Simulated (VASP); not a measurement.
# In3As (Pm-3m) in VASP: a series of runs

Runs on In3As. Level: PBE. Tasks: relaxation of cell and atoms, single point.

All numbers are computed with VASP 6.6.1; they aren't measurements. Logs are shortened: lines on timing, memory, paths and dates and some standing lists are left out, and cuts for length are marked.

### Step 1. The cell of the first run

Symmetry: Pm-3m, No. 221, cubic system. Conventional cell: a = 4.670 Å, b = 4.670 Å, c = 4.670 Å, α = 90.00°, β = 90.00°, γ = 90.00°. Within 4.3 Å of As (site symmetry m-3m) lie 12 In at 3.30 Å. In (site symmetry 4/mmm) has 4 As at 3.30 Å and 8 In at 3.30 Å within 4.3 Å.

### Step 2. Relaxation of cell and atoms, PBE, target pressure 45 GPa, at which the enthalpy is minimised

Contents of INCAR:

```
SYSTEM = In3As
  PREC = Accurate
  ENCUT = 500
  EDIFF = 1E-7
  ISMEAR = 1
  SIGMA = 0.02
  LREAL = .False.
  LASPH = .True.
  NELM = 120
  ALGO = Normal
  ISIF = 3
  LWAVE = .False.
  LCHARG = .False.
  GGA = PE
  IBRION = 2
  NSW = 60
  EDIFFG = -0.02
  PSTRESS = 450.0
  GGA_COMPAT = .False.
  NELMIN = 4
```

Contents of KPOINTS:

```
regular mesh
0
Gamma
  4 4 4
  0 0 0
```

Contents of POSCAR:

```
In3As
1.0
    4.6700000000      0.0000000000      0.0000000000
    0.0000000000      4.6700000000      0.0000000000
    0.0000000000      0.0000000000      4.6700000000
As In
1 3
Direct
    0.0000000000      0.0000000000      0.0000000000
    0.0000000000      0.5000000000      0.5000000000
    0.5000000000      0.0000000000      0.5000000000
    0.5000000000      0.5000000000      0.0000000000
```

Potentials or basis: VASP PAW PBE potentials, release 64 (As, In_d).

Run with:

```
cat potpaw_PBE.64/As/POTCAR potpaw_PBE.64/In_d/POTCAR > POTCAR
mpirun -np 1 vasp_std > vasp.out
```

OUTCAR:

```text
SYSTEM = In3As
   PREC = Accurate
   ENCUT = 500
   EDIFF = 1E-7
   ISMEAR = 1
   LREAL = .False.
   LASPH = .True.
   NELM = 120
   ISIF = 3
   GGA = PE
   IBRION = 2
   NSW = 60
   EDIFFG = -0.02
   PSTRESS = 450.0
   NELMIN = 4

 ion  position               nearest neighbor table
   1  0.000  0.000  0.000-   2 3.30   3 3.30   4 3.30   2 3.30   3 3.30   2 3.30   4 3.30   2 3.30
                             3 3.30   4 3.30   3 3.30   4 3.30
   2  0.000  0.500  0.500-   1 3.30   3 3.30   4 3.30   1 3.30   4 3.30   1 3.30   3 3.30   1 3.30
                             3 3.30   4 3.30   4 3.30   3 3.30
   3  0.500  0.000  0.500-   1 3.30   2 3.30   4 3.30   1 3.30   4 3.30   2 3.30   4 3.30   4 3.30
                             1 3.30   2 3.30   1 3.30   2 3.30
   4  0.500  0.500  0.000-   1 3.30   2 3.30   3 3.30   2 3.30   3 3.30   1 3.30   3 3.30   3 3.30
                             1 3.30   2 3.30   2 3.30   1 3.30

  LATTYP: Found a simple cubic cell.
 ALAT       =     4.6700000000

  Lattice vectors:

 A1 = (   4.6700000000,   0.0000000000,   0.0000000000)
 A2 = (   0.0000000000,   4.6700000000,   0.0000000000)
 A3 = (   0.0000000000,   0.0000000000,   4.6700000000)

Analysis of symmetry for initial positions (statically):
=====================================================================
 Subroutine PRICEL returns:
 Original cell was already a primitive cell.

 Routine SETGRP: Setting up the symmetry group for a
 simple cubic supercell.

 Subroutine GETGRP returns: Found 48 space group operations
 (whereof 48 operations were pure point group operations)
 out of a pool of 48 trial point group operations.

The static configuration has the point symmetry O_h .

Analysis of symmetry for dynamics (positions and initial velocities):
=====================================================================
 Subroutine PRICEL returns:
 Original cell was already a primitive cell.

 Routine SETGRP: Setting up the symmetry group for a
 simple cubic supercell.

 Subroutine GETGRP returns: Found 48 space group operations
 (whereof 48 operations were pure point group operations)
 out of a pool of 48 trial point group operations.

The dynamic configuration has the point symmetry O_h .

 Subroutine INISYM returns: Found 48 space group operations
 (whereof 48 operations are pure point group operations),
 and found     1 'primitive' translations

----------------------------------------------------------------------------------------

                                     Primitive cell

  volume of cell :     101.8476

  direct lattice vectors                    reciprocal lattice vectors
     4.670000000  0.000000000  0.000000000     0.214132762  0.000000000  0.000000000
     0.000000000  4.670000000  0.000000000     0.000000000  0.214132762  0.000000000
     0.000000000  0.000000000  4.670000000     0.000000000  0.000000000  0.214132762

  length of vectors
     4.670000000  4.670000000  4.670000000     0.214132762  0.214132762  0.214132762

  position of ions in fractional coordinates (direct lattice)
     0.000000000  0.000000000  0.000000000
     0.000000000  0.500000000  0.500000000
     0.500000000  0.000000000  0.500000000
     0.500000000  0.500000000  0.000000000

  ion indices of the primitive-cell ions
   primitive index   ion index
                 1           1
                 2           2
                 3           3
                 4           4

----------------------------------------------------------------------------------------

 KPOINTS: regular mesh

Automatic generation of k-mesh.
 Grid dimensions read from file:
 generate k-points for:    4    4    4

 Generating k-lattice:

  Cartesian coordinates                     Fractional coordinates (reciprocal lattice)
     0.053533191  0.000000000  0.000000000     0.250000000  0.000000000  0.000000000
     0.000000000  0.053533191  0.000000000     0.000000000  0.250000000  0.000000000
     0.000000000  0.000000000  0.053533191     0.000000000  0.000000000  0.250000000

  Length of vectors
     0.053533191  0.053533191  0.053533191

  Shift w.r.t. Gamma in fractional coordinates (k-lattice)
     0.000000000  0.000000000  0.000000000

 Subroutine IBZKPT returns following result:
 ===========================================

 Found     10 irreducible k-points:

 Following reciprocal coordinates:
            Coordinates               Weight
  0.000000  0.000000  0.000000      1.000000
  0.250000  0.000000  0.000000      6.000000
  0.500000  0.000000  0.000000      3.000000
  0.250000  0.250000  0.000000     12.000000
  0.500000  0.250000  0.000000     12.000000
  0.500000  0.500000  0.000000      3.000000
  0.250000  0.250000  0.250000      8.000000
  0.500000  0.250000  0.250000     12.000000
  0.500000  0.500000  0.250000      6.000000
  0.500000  0.500000  0.500000      1.000000
   k-points           NKPTS =     10   k-points in BZ     NKDIM =     10   number of bands    NBANDS=     26
   number of dos      NEDOS =    301   number of ions     NIONS =      4
   total plane-waves  NPLWV =  46656
   dimension x,y,z NGX =    36 NGY =   36 NGZ =   36
   dimension x,y,z NGXF=    72 NGYF=   72 NGZF=   72
   ions per type =               1   3
   NGX,Y,Z   is equivalent  to a cutoff of  12.82, 12.82, 12.82 a.u.
   NGXF,Y,Z  is equivalent  to a cutoff of  25.63, 25.63, 25.63 a.u.
 SYSTEM =  In3As
   PREC   = accura    normal or accurate (medium, high low for compatibility)
   ISTART =      0    job   : 0-new  1-cont  2-samecut
   ICHARG =      2    charge: 1-file 2-atom 10-const
   ISPIN  =      1    spin polarized calculation?
   LNONCOLLINEAR =      F non collinear calculations
   LSORBIT =      F    spin-orbit coupling
   LASPH  =      T    aspherical Exc in radial PAW
   ENCUT  =  500.0 eV  36.75 Ry    6.06 a.u.   8.51  8.51  8.51*2*pi/ulx,y,z
   NELM   =    120;   NELMIN=  4; NELMDL= -5     # of ELM steps
   EDIFF  = 0.1E-06   stopping-criterion for ELM
   LREAL  =      F    real-space projection
   EDIFFG = -.2E-01   stopping-criterion for IOM
   NSW    =     60    number of steps for IOM
   IBRION =      2    ionic relax: 0-MD 1-quasi-New 2-CG
   NFREE  =      1    steps in history (QN), initial steepest desc. (CG)
   ISIF   =      3    stress and relaxation
   ISYM   =      2    0-nonsym 1-usesym 2-fastsym
   POTIM  = 0.5000    time-step for ionic-motion
   TEBEG  =    0.0;   TEEND  =   0.0 temperature during run
   PSTRESS=  450.0 pullay stress
   NELECT =      44.0000    total number of electrons
   NUPDOWN=      -1.0000    fix difference up-down
   EMIN   =  10.00;   EMAX   =-10.00  energy-range for DOS
   EFERMI =   0.00;   METHOD = LEGACY
   ISMEAR =     1;   SIGMA  =   0.02  broadening in eV -4-tet -1-fermi 0-gaus
   EFERMI_NEDOS =   21; number of points for ismear=-14 and -15
   IALGO  =     38    algorithm
   IMIX   =      4    mixing-type and parameters
     AMIX     =   0.40;   BMIX     =  1.00
     AMIX_MAG =   1.60;   BMIX_MAG =  1.00
  volume/ion in A,a.u.               =      25.46       171.83
  Fermi-wavevector in a.u.,A,eV,Ry     =   1.237586  2.338699 20.838955  1.531620
  Thomas-Fermi vector in A             =   2.372147
   LORBIT       =      0    0 simple, 1 ext, 2 COOP (PROOUT), +10 PAW based schemes
   GGA     = PE    functional components
   LHFCALC =     F    Hartree Fock is set to
   AEXX    =    0.0000 exact exchange contribution
   IVDW    =     0    specifies the selected vdW correction
   LEPSILON=     F    determine dielectric tensor
   LRPA    =     F    only Hartree local field effects (RPA)
 conjugate gradient relaxation of ions
 non-spin polarized calculation
 Methfessel and Paxton  Order N= 1 SIGMA  =   0.02
  energy-cutoff  :      500.00
  volume of cell :      101.85
 maximum number of plane-waves:      2612
 NGX is ok and might be reduce to    36

--------------------------------------- Ionic step        1  -------------------------------------------

 number of electron      43.9999973 magnetization

 Free energy of the ion-electron system (eV)
  ---------------------------------------------------
  ext. energy  EPLUGINS =         0.00000000
  ---------------------------------------------------
  free energy    TOTEN  =       -11.99385937 eV

  energy without entropy =      -11.99356555  energy(sigma->0) =      -11.99376143

------------------------ aborting loop because EDIFF is reached ----------------------------------------

  FORCE on cell =-STRESS in cart. coord.  units (eV):
  Direction    XX          YY          ZZ          XY          YZ          ZX
  --------------------------------------------------------------------------------------
  -------------------------------------------------------------------------------------
  Total       -0.0775037     -0.0775037     -0.0775037     -0.0000000     -0.0000000      0.0000000
  in kB       -1.2192214     -1.2192214     -1.2192214     -0.0000000     -0.0000000      0.0000000
  external PRESSURE =    -451.2192214 kB  Pullay stress =     450.0000000 kB

 VOLUME and BASIS-vectors are now :
 -----------------------------------------------------------------------------
  energy-cutoff  :      500.00
  volume of cell :      101.85
      direct lattice vectors                 reciprocal lattice vectors
     4.670000000  0.000000000  0.000000000     0.214132762  0.000000000  0.000000000
     0.000000000  4.670000000  0.000000000     0.000000000  0.214132762  0.000000000
     0.000000000  0.000000000  4.670000000     0.000000000  0.000000000  0.214132762
[... 90 lines left out ...]
  FREE ENERGIE OF THE ION-ELECTRON SYSTEM (eV)
  ---------------------------------------------------
  free  energy   TOTEN  =       -11.7613384223 eV

  energy  without entropy=      -11.7603560682  energy(sigma->0) =      -11.76101097

  enthalpy is  TOTEN    =        13.5189188976 eV   P V=       25.2802573199

--------------------------------------- Ionic step        4  -------------------------------------------

 number of electron      43.9999981 magnetization

 E-fermi :   9.5090     XC(G=0): -11.1699

 val. band max:        9.5049834673   @ k =   0.5000   0.2500   0.0000
 cond. band min:       9.6136216493   @ k =   0.2500   0.0000   0.0000
 fundamental gap:      0.1086381820
 Fermi energy:         9.5090114969

 k-point     1 :       0.0000    0.0000    0.0000
  band No.  band energies     occupation
      1      -5.9276      2.00000
      2      -5.8504      2.00000
      3      -5.8504      2.00000
      4      -5.8504      2.00000
      5      -5.5986      2.00000
      6      -5.5986      2.00000
[... 18 lines left out ...]
     25      11.4941      0.00000
     26      14.3237      0.00000
[... 370 lines left out ...]
  FREE ENERGIE OF THE ION-ELECTRON SYSTEM (eV)
  ---------------------------------------------------
  free  energy   TOTEN  =        -9.0530257219 eV

  energy  without entropy=       -9.0520925480  energy(sigma->0) =       -9.05271466

  enthalpy is  TOTEN    =        10.3960286692 eV   P V=       19.4490543911

--------------------------------------- Ionic step        7  -------------------------------------------

 number of electron      43.9999986 magnetization

 Free energy of the ion-electron system (eV)
  ---------------------------------------------------
  ext. energy  EPLUGINS =         0.00000000
  ---------------------------------------------------
  free energy    TOTEN  =        -8.89107580 eV

  energy without entropy =       -8.89014736  energy(sigma->0) =       -8.89076632

 E-fermi :  12.4615     XC(G=0): -12.1214

 val. band max:       12.4574318782   @ k =   0.5000   0.2500   0.0000
 cond. band min:      12.5157009279   @ k =   0.2500   0.0000   0.0000
 fundamental gap:      0.0582690497
 Fermi energy:        12.4614653082

 k-point     1 :       0.0000    0.0000    0.0000
  band No.  band energies     occupation
      1      -3.9619      2.00000
      2      -3.7441      2.00000
      3      -3.7441      2.00000
      4      -3.7441      2.00000
      5      -3.3903      2.00000
      6      -3.3903      2.00000
[... 18 lines left out ...]
     25      14.4258      0.00000
     26      17.5510      0.00000
[... 281 lines left out ...]
 POSITION                                       TOTAL-FORCE (eV/Angst)
 -----------------------------------------------------------------------------------
      0.00000      0.00000      0.00000         0.000000      0.000000      0.000000
     -0.00000      2.04737      2.04737        -0.000000     -0.000000      0.000000
      2.04737      0.00000      2.04737         0.000000     -0.000000      0.000000
      2.04737      2.04737      0.00000         0.000000      0.000000      0.000000
 -----------------------------------------------------------------------------------
    total drift:                                0.000000      0.000000      0.000000

  FREE ENERGIE OF THE ION-ELECTRON SYSTEM (eV)
  ---------------------------------------------------
  free  energy   TOTEN  =        -8.8910757981 eV

  energy  without entropy=       -8.8901473648  energy(sigma->0) =       -8.89076632

  enthalpy is  TOTEN    =        10.3921494167 eV   P V=       19.2832252148

 reached required accuracy - stopping structural energy minimisation
```

It took 3.3 min on 1 thread of Intel Xeon (Emerald Rapids), shared host; peak memory 0.23 GiB.

Results:

```yaml
Free_energy: -8.8911 eV
Relaxed_volume: 17.16 Å³/atom
Relaxed_cell: a = 4.095 Å, b = 4.095 Å, c = 4.095 Å, α = 90.00°, β = 90.00°, γ = 90.00°
Space_group_after_relaxing_to_0.1_Å: Pm-3m (No. 221)
Energy_change_on_relaxing_the_run_minimises_the_enthalpy: +775.7 meV/atom
Ionic_steps: 7
Pressure_after_relaxing: 44.9 GPa
Band_gap_on_the_k_mesh: zero (bands 22 and 23 overlap by 5.91 eV)
```

The path:
| step | energy change (eV) | largest force (eV/Å) | pressure (GPa) | volume (Å³) |
| --- | --- | --- | --- | --- |
| 1 | 0.0000 | 0.0000 | -0.12 | 101.85 |
| 2 | 84.6470 | 0.0000 | 1266.06 | 28.50 |
| 3 | 0.2325 | 0.0000 | 7.11 | 90.01 |
| 4 | 0.7217 | 0.0000 | 14.82 | 82.55 |
| 5 | 4.0824 | 0.0000 | 56.41 | 65.55 |
| 6 | 2.9408 | 0.0000 | 42.98 | 69.25 |
| 7 | 3.1028 | 0.0000 | 44.95 | 68.66 |

Final structure:
```
As In
1.0
     4.09474    0.00000    0.00000
     0.00000    4.09474    0.00000
     0.00000    0.00000    4.09474
As In
1 3
Direct
  0.00000 0.00000 0.00000
  0.00000 0.50000 0.50000
  0.50000 0.00000 0.50000
  0.50000 0.50000 0.00000
```

Caveat: the cell is relaxed towards a set pressure, so the run minimises the enthalpy, not the energy; the volume moved by over 15 % at a fixed basis, so the end points are rough; spin-orbit coupling is left out, which moves the levels of the heavy elements.

### Step 3. Single point, PBE

This run uses another cell than the first one, of 20.60 Å³/atom.

Contents of INCAR:

```
PREC = Accurate
ENCUT = 500
EDIFF = 1E-6
ISMEAR = 1
SIGMA = 0.02
LREAL = F
LASPH = T
NELM = 120
ALGO = Normal
ISIF = 2
LWAVE = F
LCHARG = T
GGA = PE
LELF = T
LVHAR = T
NBANDS = 30
GGA_COMPAT = F
```

Contents of KPOINTS:

```
Automatic mesh
0
Gamma
  4 4 4
```

Contents of POSCAR:

```
In3As
1.0
    4.3513919981      0.0000000000      0.0000000000
    0.0000000000      4.3513919981      0.0000000000
    0.0000000000      0.0000000000      4.3513919981
As In
1 3
Direct
    0.0000000000      0.0000000000      0.0000000000
    0.0000000000      0.5000000000      0.5000000000
    0.5000000000      0.0000000000      0.5000000000
    0.5000000000      0.5000000000      0.0000000000
```

Potentials or basis: VASP PAW PBE potentials, release 64 (As, In_d).

Run with:

```
cat potpaw_PBE.64/As/POTCAR potpaw_PBE.64/In_d/POTCAR > POTCAR
mpirun -np 1 vasp_std > vasp.out
```

Run time: 24 s. Hardware: 1 thread of Intel Xeon (Emerald Rapids), shared host; peak memory 0.18 GiB.

Results (log left out):

* Free energy: -11.2508 eV
* Pressure: 15.0 GPa
* Band gap on the k mesh: zero (bands 22 and 23 overlap by 5.18 eV)

Levels at points of the mesh, in eV from the Fermi level:
```csv
k point,band 19,band 20,band 21,band 22,band 23,band 24,band 25,band 26
"(0.00, 0.00, 0.00)",-4.13,-4.13,-1.83,-1.83,1.99,1.99,1.99,4.82
"(0.50, 0.00, 0.00)",-2.50,-2.50,-0.69,-0.66,-0.66,-0.43,0.86,5.21
"(0.50, 0.50, 0.00)",-7.03,-1.45,-0.81,0.58,0.58,1.61,1.61,2.03
"(0.50, 0.50, 0.50)",-5.51,-4.66,-4.66,-4.66,-4.60,5.39,5.39,5.39
```

Caveat: the k points lie up to 0.36 Å⁻¹ apart, too coarse for converged energies and pressures of a metal; spin-orbit coupling is left out, which moves the levels of the heavy elements.

### Step 4. Single point, PBE

This run uses another cell than the first one, of 17.14 Å³/atom.

Changes to INCAR since step 3:

```diff
@@ -11,6 +11,4 @@
 LWAVE = F
-LCHARG = T
+LCHARG = F
 GGA = PE
-LELF = T
-LVHAR = T
 NBANDS = 30
```

KPOINTS is that of step 3.

Contents of POSCAR:

```
In3As
1.0
    4.0929181624      0.0000000000      0.0000000000
    0.0000000000      4.0929181624      0.0000000000
    0.0000000000      0.0000000000      4.0929181624
As In
1 3
Direct
    0.0000000000      0.0000000000      0.0000000000
    0.0000000000      0.5000000000      0.5000000000
    0.5000000000      0.0000000000      0.5000000000
    0.5000000000      0.5000000000      0.0000000000
```

Run with:

```
cat potpaw_PBE.64/As/POTCAR potpaw_PBE.64/In_d/POTCAR > POTCAR
mpirun -np 1 vasp_std > vasp.out
```

Wall time 20 s (1 thread of Intel Xeon 8481C, shared host); peak memory 0.17 GiB.

The run converged. Its results:

- Free energy: -8.8566 eV
- Pressure: 45.2 GPa
- Band gap on the k mesh: zero (bands 22 and 23 overlap by 5.92 eV)

Levels at points of the mesh, in eV from the Fermi level:
```csv
k point,band 19,band 20,band 21,band 22,band 23,band 24,band 25,band 26
"(0.00, 0.00, 0.00)",-5.30,-5.30,-1.78,-1.78,1.96,1.96,1.96,5.09
"(0.50, 0.00, 0.00)",-3.20,-3.20,-1.22,-1.22,-0.69,-0.15,0.33,5.85
"(0.50, 0.50, 0.00)",-8.28,-1.86,-1.09,0.90,0.90,1.35,1.35,2.21
"(0.50, 0.50, 0.50)",-6.96,-5.86,-5.02,-5.02,-5.02,6.24,6.24,6.24
```

Caveat: the k points lie up to 0.38 Å⁻¹ apart, too coarse for converged energies and pressures of a metal; spin-orbit coupling is left out, which moves the levels of the heavy elements.

### Step 5. The runs side by side

```csv
task,cell,gap on the mesh (eV),pressure (GPa)
relaxation of cell and atoms,"relaxed to 45 GPa from a = 4.670 Å, 4 atoms",none,44.9
single point,"a = 4.351 Å, 4 atoms",none,15.0
single point,"a = 4.093 Å, 4 atoms",none,45.2
```

Alike in all rows: level PBE; potentials or basis VASP PAW PBE potentials, release 64 (As, In_d); no spin polarisation; k mesh 4 × 4 × 4; cutoff (eV) 500; smearing methfessel-paxton 0.02 eV.

Caveats: some runs use coarse meshes; spin-orbit coupling is left out, which moves the levels of the heavy elements; the cell is relaxed towards a set pressure, so the run minimises the enthalpy, not the energy (at least some runs); the volume moved by over 15 % at a fixed basis, so the end points are rough (at least some runs).

Total energies depend on the potentials used, so only differences within one code and one set of settings carry meaning.

The gap in the log of VASP goes by the Fermi energy; the results here count the filled bands.